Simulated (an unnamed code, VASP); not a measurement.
**CdS: VASP beside the unnamed code**

```
Cd S
1.0
     0.00000    2.93921    2.93921
     2.93010    0.00000    2.93921
     2.93010    2.93921    0.00000
Cd S
1 1
Direct
  0.00000 0.00000 0.00000
  0.25000 0.25000 0.25000
```

Change from the starting cell: uniaxial_x strain -0.3%.

Alike in both runs: task single point; functional HSE06; k mesh 6 × 6 × 6; no spin polarisation.

|  | VASP | unnamed code |
| --- | --- | --- |
| version | VASP 6.6.1 | unnamed code |
| potentials or method | VASP PAW PBE potentials, release 64 (Cd, S) | plane waves, PAW |
| plane-wave cutoff (eV) | 520 | 420 |
| occupations | gaussian, width 0.01 eV | fixed |
| valence electrons in the cell | 18 | 26 |

The unnamed code gave:

* gap on the k mesh at the Fermi level (eV): 2.11
* pressure (GPa): 0.4

Which values does VASP return?

gap on the k mesh at the Fermi level (eV): 2.11; pressure (GPa): 0.7.

VASP's potentials hold 18 valence electrons a cell and the unnamed code's 26, so a difference there can come from the potentials and not from the codes. The unnamed code's warnings: stress exchange threshold loose, stress scf threshold loose.

Run times:

|  | VASP | unnamed code |
| --- | --- | --- |
| wall time | not given | 60 s |
| run on | 4 cores (one MPI rank each) | 4 threads |
| processor | Intel Xeon Platinum 8259CL (Skylake/Cascade Lake) | Arm Neoverse N1 |
| launch command | `mpirun -np 4 vasp_std > vasp.out` | `dft run input.yaml --threads 4 --pin off --max-ram 3686MiB --backend cpu --events-out ev --progress --plain --runs-dir out` |

Each time is that of a single run on a shared host, so it is rough. A time includes anything else that the run computed. The unnamed code was a development build. These times show the scale of the cost.
